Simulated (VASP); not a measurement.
The system is InH2F3.

```
In H F
1.0
     3.26510    0.00000    0.00000
     0.00000    3.26510    0.00000
     0.00000    0.00000    7.68488
In H F
1 2 3
Direct
  0.50000 0.50000 0.50000
  0.50000 0.00000 0.14331
  0.00000 0.50000 0.85669
  0.00000 0.00000 0.29334
  0.00000 0.00000 0.70666
  0.50000 0.50000 0.00000
```

The cell was generated, and may not be a known phase.

```yaml
Program: VASP 6.6.1
Task: relaxation of cell and atoms
Functional: PBE
Potentials_or_basis: VASP PAW PBE potentials, release 64 (In_d, H, F)
Cutoff: 600 eV
k_mesh: 4 × 4 × 2
Occupations: gaussian, width 0.15 eV
Spin: no spin polarisation
```

At the start: pressure -10.9 GPa; volume 13.65 Å³/atom.

Task: How do energy, volume and symmetry change on relaxing?

Result: Over 10 steps the energy falls by 365.8 meV/atom and the volume is 9.44 Å³/atom (-30.9 %); space group P-4m2 (No. 115, to 0.1 Å) before and after.

The path:
```tsv
step	energy change (eV)	largest force (eV/Å)	pressure (GPa)	volume (Å³)
1	0.0000	0.9533	-10.92	81.93
2	-0.7550	1.2338	-8.19	71.38
3	-1.2504	1.8821	0.86	60.00
4	-1.2583	2.1207	5.70	56.82
5	-1.7317	1.2692	8.37	53.47
6	-1.8373	0.7021	11.91	51.16
7	-2.1282	0.5148	-1.29	57.22
8	-2.1282	0.5147	-1.29	57.22
9	-2.1720	0.3109	-0.91	56.97
10	-2.1949	0.0499	-0.34	56.64
```

Final structure:
```xyz
6
Lattice="2.8274 0.0000 0.0000 0.0000 2.8274 0.0000 0.0000 0.0000 7.0852" Properties=species:S:1:pos:R:3 pbc="T T T"
In    1.4137    1.4137    3.5426
H     1.4137    0.0000    0.7513
H     0.0000    1.4137    6.3339
F     0.0000    2.8274    1.5965
F     0.0000    0.0000    5.4887
F     1.4137    1.4137    7.0852
```

Caveat: the k points lie up to 0.56 Å⁻¹ apart in the final cell, too coarse for converged energies and pressures of a metal; the volume moved by over 15 % at a fixed basis, so the end points are rough; the relaxation stopped at a loose force limit of 0.08 eV/Å, so its end isn't a converged minimum.

Run time: the PBE cell relaxation behind this (6 atoms in its input) took 2.2 min (wall time) on one MPI rank of Intel Xeon 8481C. The command was `mpirun -np 1 vasp_std > vasp.out`. The host was shared, so the time is rough.
